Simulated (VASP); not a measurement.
# GaAs in VASP: relaxation of the atoms with PBE+D3(BJ)

Aim: the relaxation of the atoms of GaAs with PBE+D3(BJ).

All numbers are computed with VASP 6.6.1; they aren't measurements. Logs are shortened: lines on timing, memory, paths and dates and some standing lists are left out, and cuts for length are marked.

## 1. The cell of the first run

The cell holds a slab with vacuum, 4 atoms: a = 4.024 Å, b = 4.024 Å, c = 18.675 Å, α = 90.00°, β = 90.00°, γ = 120.00°.

## 2. Relaxation of the atoms, PBE+D3(BJ) (layers slid over each other)

INCAR

```
PREC     = Accurate       # precision mode
ENCUT    = 450            # plane-wave cutoff, eV
EDIFF    = 1E-7           # SCF threshold, eV
ISMEAR   = 0              # smearing method
SIGMA    = 0.05           # smearing width, eV
LREAL    = F              # projectors in reciprocal space
LASPH    = T              # aspherical terms in the spheres
NELM     = 120            # most SCF steps
ALGO     = Normal         # electronic algorithm
ISIF     = 2              # what is computed and relaxed
LWAVE    = F              # write WAVECAR
LCHARG   = F              # write CHGCAR
LDIPOL   = T            
IDIPOL   = 3            
DIPOL    = 0.5 0.5 0.350
GGA      = PE             # functional
IVDW     = 12             # dispersion correction
IBRION   = 2              # ionic algorithm
NSW      = 40             # ionic steps
EDIFFG   = -0.003         # ionic threshold
GGA_COMPAT= F            
NELMIN   = 4            
NELMDL   = -8
```

KPOINTS

```
regular mesh
0
Gamma
  9 9 1
```

POSCAR

```
GaAs
1.0
    4.0241507487      0.0000000000      0.0000000000
   -2.0120753743      3.4850167770      0.0000000000
    0.0000000000      0.0000000000     18.6752064846
Ga As
2 2
Selective dynamics
Direct
    0.3333333333      0.6666666667      0.2788985130  F F T
    0.6666666667      1.3333333333      0.4584651468  F F T
    0.6666666667      0.3333333333      0.2409611912  F F F
    1.0000000000      1.0000000000      0.4212183859  F F T
```

Potentials or basis: VASP PAW PBE potentials, release 64 (Ga_d, As).

The run is started by

```
$ cat potpaw_PBE.64/Ga_d/POTCAR potpaw_PBE.64/As/POTCAR > POTCAR
$ mpirun -np 1 vasp_std > vasp.out
```

OUTCAR:

```text
PREC = Accurate
   ENCUT = 450
   EDIFF = 1E-7
   ISMEAR = 0
   LREAL = F
   LASPH = T
   NELM = 120
   ISIF = 2
   GGA = PE
   IVDW = 12
   IBRION = 2
   NSW = 40
   EDIFFG = -0.003
   NELMIN = 4
   NELMDL = -8
 IVDW          = 12

 ion  position               nearest neighbor table
   1  0.333  0.667  0.279-   3 2.43   3 2.43   3 2.43
   2  0.667  0.333  0.458-   4 2.43   4 2.43   4 2.43
   3  0.667  0.333  0.241-   1 2.43   1 2.43   1 2.43
   4  0.000  0.000  0.421-   2 2.43   2 2.43   2 2.43

  LATTYP: Found a hexagonal cell.
 ALAT       =     4.0241507487
 C/A-ratio  =     4.6407820310

  Lattice vectors:

 A1 = (   4.0241507487,   0.0000000000,   0.0000000000)
 A2 = (  -2.0120753743,   3.4850167770,   0.0000000000)
 A3 = (   0.0000000000,   0.0000000000,  18.6752064846)

Analysis of symmetry for initial positions (statically):
=====================================================================
 Subroutine PRICEL returns:
 Original cell was already a primitive cell.

 Routine SETGRP: Setting up the symmetry group for a
 hexagonal supercell.

 Subroutine GETGRP returns: Found  6 space group operations
 (whereof  6 operations were pure point group operations)
 out of a pool of 24 trial point group operations.

The static configuration has the point symmetry C_3v.

Analysis of symmetry for dynamics (positions and initial velocities):
=====================================================================
 Subroutine PRICEL returns:
 Original cell was already a primitive cell.

 Routine SETGRP: Setting up the symmetry group for a
 hexagonal supercell.

 Subroutine GETGRP returns: Found  6 space group operations
 (whereof  6 operations were pure point group operations)
 out of a pool of 24 trial point group operations.

The dynamic configuration has the point symmetry C_3v.

Analysis of constrained symmetry for selective dynamics:
=====================================================================
 Subroutine PRICEL returns:
 Original cell was already a primitive cell.

 Routine SETGRP: Setting up the symmetry group for a
 hexagonal supercell.

 Subroutine GETGRP returns: Found  6 space group operations
 (whereof  6 operations were pure point group operations)
 out of a pool of 24 trial point group operations.

The constrained configuration has the point symmetry C_3v.

 Subroutine INISYM returns: Found  6 space group operations
 (whereof  6 operations are pure point group operations),
 and found     1 'primitive' translations

----------------------------------------------------------------------------------------

                                     Primitive cell

  volume of cell :     261.9054

  direct lattice vectors                    reciprocal lattice vectors
     4.024150749  0.000000000  0.000000000     0.248499637  0.143471332  0.000000000
    -2.012075374  3.485016777  0.000000000     0.000000000  0.286942665  0.000000000
     0.000000000  0.000000000 18.675206485     0.000000000  0.000000000  0.053546931

  length of vectors
     4.024150749  4.024150749 18.675206485     0.286942665  0.286942665  0.053546931

  position of ions in fractional coordinates (direct lattice)
     0.333333333  0.666666667  0.278898513
     0.666666667  0.333333333  0.458465147
     0.666666667  0.333333333  0.240961191
     0.000000000  0.000000000  0.421218386

  ion indices of the primitive-cell ions
   primitive index   ion index
                 1           1
                 2           2
                 3           3
                 4           4

----------------------------------------------------------------------------------------

 KPOINTS: regular mesh

Automatic generation of k-mesh.
 Grid dimensions read from file:
 generate k-points for:    9    9    1

 Generating k-lattice:

  Cartesian coordinates                     Fractional coordinates (reciprocal lattice)
     0.027611071  0.015941259  0.000000000     0.111111111  0.000000000  0.000000000
     0.000000000  0.031882518  0.000000000     0.000000000  0.111111111  0.000000000
     0.000000000  0.000000000  0.053546931     0.000000000  0.000000000  1.000000000

  Length of vectors
     0.031882518  0.031882518  0.053546931

  Shift w.r.t. Gamma in fractional coordinates (k-lattice)
     0.000000000  0.000000000  0.000000000

 Subroutine IBZKPT returns following result:
 ===========================================

 Found     12 irreducible k-points:

 Following reciprocal coordinates:
            Coordinates               Weight
  0.000000  0.000000  0.000000      1.000000
  0.111111  0.000000  0.000000      6.000000
  0.222222  0.000000  0.000000      6.000000
  0.333333  0.000000  0.000000      6.000000
  0.444444  0.000000  0.000000      6.000000
  0.111111  0.111111  0.000000      6.000000
  0.222222  0.111111  0.000000     12.000000
  0.333333  0.111111  0.000000     12.000000
  0.444444  0.111111  0.000000      6.000000
  0.222222  0.222222  0.000000      6.000000
  0.333333  0.222222  0.000000     12.000000
  0.333333  0.333333  0.000000      2.000000
   k-points           NKPTS =     12   k-points in BZ     NKDIM =     12   number of bands    NBANDS=     22
   number of dos      NEDOS =    301   number of ions     NIONS =      4
   total plane-waves  NPLWV = 109760
   dimension x,y,z NGX =    28 NGY =   28 NGZ =  140
   dimension x,y,z NGXF=    56 NGYF=   56 NGZF=  280
   ions per type =               2   2
   NGX,Y,Z   is equivalent  to a cutoff of  11.57, 11.57, 12.46 a.u.
   NGXF,Y,Z  is equivalent  to a cutoff of  23.13, 23.13, 24.93 a.u.
 SYSTEM =  unknown system
   PREC   = accura    normal or accurate (medium, high low for compatibility)
   ISTART =      0    job   : 0-new  1-cont  2-samecut
   ICHARG =      2    charge: 1-file 2-atom 10-const
   ISPIN  =      1    spin polarized calculation?
   LNONCOLLINEAR =      F non collinear calculations
   LSORBIT =      F    spin-orbit coupling
   LASPH  =      T    aspherical Exc in radial PAW
   ENCUT  =  450.0 eV  33.07 Ry    5.75 a.u.   6.96  6.96 32.30*2*pi/ulx,y,z
   NELM   =    120;   NELMIN=  4; NELMDL= -8     # of ELM steps
   EDIFF  = 0.1E-06   stopping-criterion for ELM
   LREAL  =      F    real-space projection
   EDIFFG = -.3E-02   stopping-criterion for IOM
   NSW    =     40    number of steps for IOM
   IBRION =      2    ionic relax: 0-MD 1-quasi-New 2-CG
   NFREE  =      1    steps in history (QN), initial steepest desc. (CG)
   ISIF   =      2    stress and relaxation
   ISYM   =      2    0-nonsym 1-usesym 2-fastsym
   POTIM  = 0.5000    time-step for ionic-motion
   TEBEG  =    0.0;   TEEND  =   0.0 temperature during run
   PSTRESS=    0.0 pullay stress
   NELECT =      36.0000    total number of electrons
   NUPDOWN=      -1.0000    fix difference up-down
   EMIN   =  10.00;   EMAX   =-10.00  energy-range for DOS
   EFERMI =   0.00;   METHOD = LEGACY
   ISMEAR =     0;   SIGMA  =   0.05  broadening in eV -4-tet -1-fermi 0-gaus
   EFERMI_NEDOS =   21; number of points for ismear=-14 and -15
   IALGO  =     38    algorithm
   IMIX   =      4    mixing-type and parameters
     AMIX     =   0.40;   BMIX     =  1.00
     AMIX_MAG =   1.60;   BMIX_MAG =  1.00
  volume/ion in A,a.u.               =      65.48       441.86
  Fermi-wavevector in a.u.,A,eV,Ry     =   0.844878  1.596588  9.712102  0.713819
  Thomas-Fermi vector in A             =   1.959977
   LORBIT       =      0    0 simple, 1 ext, 2 COOP (PROOUT), +10 PAW based schemes
   GGA     = PE    functional components
   LHFCALC =     F    Hartree Fock is set to
   AEXX    =    0.0000 exact exchange contribution
   IVDW    =    12    specifies the selected vdW correction
   LEPSILON=     F    determine dielectric tensor
   LRPA    =     F    only Hartree local field effects (RPA)
 conjugate gradient relaxation of ions
 non-spin polarized calculation
 Gauss-broadening in eV      SIGMA  =   0.05
  energy-cutoff  :      450.00
  volume of cell :      261.91
 maximum number of plane-waves:      5701
 NGX is ok and might be reduce to    28
   NGX = 13   NGY = 13   NGZ = 65

--------------------------------------- Ionic step        1  -------------------------------------------

 number of electron      36.0000005 magnetization

 Free energy of the ion-electron system (eV)
  ---------------------------------------------------
  ext. energy  EPLUGINS =         0.00000000
  ---------------------------------------------------
  free energy    TOTEN  =       -14.86169435 eV

  energy without entropy =      -14.86169435  energy(sigma->0) =      -14.86169435

------------------------ aborting loop because EDIFF is reached ----------------------------------------

 Edisp (eV)   -0.84533

 E8    (eV) :    -0.3945

  FORCE on cell =-STRESS in cart. coord.  units (eV):
  Direction    XX          YY          ZZ          XY          YZ          ZX
  --------------------------------------------------------------------------------------
  -------------------------------------------------------------------------------------
  Total      -0.60540    -0.60540     0.14485    -0.00000    -0.00000     0.00000
  in kB      -3.70347    -3.70347     0.88613    -0.00000    -0.00000     0.00000
  external pressure =       -2.17 kB  Pullay stress =        0.00 kB
[... 103 lines left out ...]
  FREE ENERGIE OF THE ION-ELECTRON SYSTEM (eV)
  ---------------------------------------------------
  free  energy   TOTEN  =       -15.7247834045 eV

  energy  without entropy=      -15.7247834045  energy(sigma->0) =      -15.72478340

[... ionic steps 4 to 14 ...]

--------------------------------------- Ionic step       15  -------------------------------------------

 number of electron      36.0000010 magnetization

------------------------ aborting loop because EDIFF is reached ----------------------------------------

 Edisp (eV)   -0.81312

 E8    (eV) :    -0.3782
[... 73 lines left out ...]
  energy  without entropy=      -15.7375853460  energy(sigma->0) =      -15.73758535

--------------------------------------- Ionic step       17  -------------------------------------------

 number of electron      36.0000009 magnetization

 dipolmoment           0.000000      0.000000     -0.098657 electrons x Angstroem

 Free energy of the ion-electron system (eV)
  ---------------------------------------------------
  ext. energy  EPLUGINS =         0.00000000
  ---------------------------------------------------
  free energy    TOTEN  =       -14.92479803 eV

  energy without entropy =      -14.92479803  energy(sigma->0) =      -14.92479803

 E-fermi :  -1.8438     XC(G=0):  -4.1269

 val. band max:       -2.0642109135   @ k =   0.0000   0.0000   0.0000
 cond. band min:      -1.1454449907   @ k =   0.4444   0.0000   0.0000
 fundamental gap:      0.9187659228
 Fermi energy:        -1.8438069284

 k-point     1 :       0.0000    0.0000    0.0000
  band No.  band energies     occupation
      1     -16.9583      2.00000
      2     -16.8631      2.00000
      3     -16.8631      2.00000
      4     -16.7994      2.00000
      5     -16.7994      2.00000
      6     -16.4500      2.00000
[... 289 lines left out ...]
     21       3.3060      0.00000
     22       3.6086      0.00000

------------------------ aborting loop because EDIFF is reached ----------------------------------------

 vacuum level on the upper side and lower side of the slab       (xc-potential included)        -0.627         0.609

 Edisp (eV)   -0.81280

 E8    (eV) :    -0.3780

  FORCE on cell =-STRESS in cart. coord.  units (eV):
  Direction    XX          YY          ZZ          XY          YZ          ZX
  --------------------------------------------------------------------------------------
  -------------------------------------------------------------------------------------
  Total      -0.22533    -0.22533    -0.05348    -0.00000     0.00000     0.00000
  in kB      -1.37843    -1.37843    -0.32716    -0.00000     0.00000     0.00000
  external pressure =       -1.03 kB  Pullay stress =        0.00 kB
[... 19 lines left out ...]
  FREE ENERGIE OF THE ION-ELECTRON SYSTEM (eV)
  ---------------------------------------------------
  free  energy   TOTEN  =       -15.7375946941 eV

  energy  without entropy=      -15.7375946941  energy(sigma->0) =      -15.73759469

 reached required accuracy - stopping structural energy minimisation

 vacuum level on the upper side and lower side of the slab         2.306         3.579
```

It took 33 min on 1 thread of Intel Xeon 8259CL, shared host; peak memory 0.36 GiB.

Results:

```
Free energy                : -15.7376 eV
Energy gained by relaxing  : 7.6 meV/atom
Ionic steps                : 17
Band gap on the k mesh     : 0.92 eV (least direct gap 0.95 eV)
Dispersion energy per atom : -0.203 eV
```

Step by step:
```csv
step,energy change (eV),largest force on free atoms (eV/Å),pressure (GPa)
1,0.0000,0.2626,-0.22
2,-0.0063,0.2255,-0.17
3,-0.0178,0.1197,-0.03
4,-0.0108,0.2482,0.21
5,-0.0196,0.1292,0.05
6,-0.0196,0.1232,0.04
7,-0.0211,0.0988,0.04
8,-0.0231,0.0624,0.02
9,-0.0241,0.0564,0.01
10,-0.0266,0.0397,-0.02
11,-0.0297,0.0223,-0.06
12,-0.0286,0.0683,-0.15
13,-0.0304,0.0256,-0.10
14,-0.0303,0.0383,-0.13
15,-0.0305,0.0086,-0.11
16,-0.0306,0.0060,-0.10
17,-0.0306,0.0001,-0.10
```

Final structure:
```xyz
4
Lattice="4.0242 0.0000 0.0000 -2.0121 3.4850 0.0000 0.0000 0.0000 18.6752" Properties=species:S:1:pos:R:3 pbc="T T T"
Ga    0.0000    2.3233    5.1258
Ga    2.0121    1.1617    8.7259
As    2.0121    1.1617    4.5000
As    0.0000    0.0000    8.1103
```

Levels at points of the mesh, in eV from the valence-band top:
```csv
k point,band 16,band 17,band 18,band 19,band 20,band 21
"(0.00, 0.00, 0.00)",-0.54,0.00,0.00,0.95,1.31,2.97
```

Caveat: the cell differs from its parent crystal (layers slid over each other).
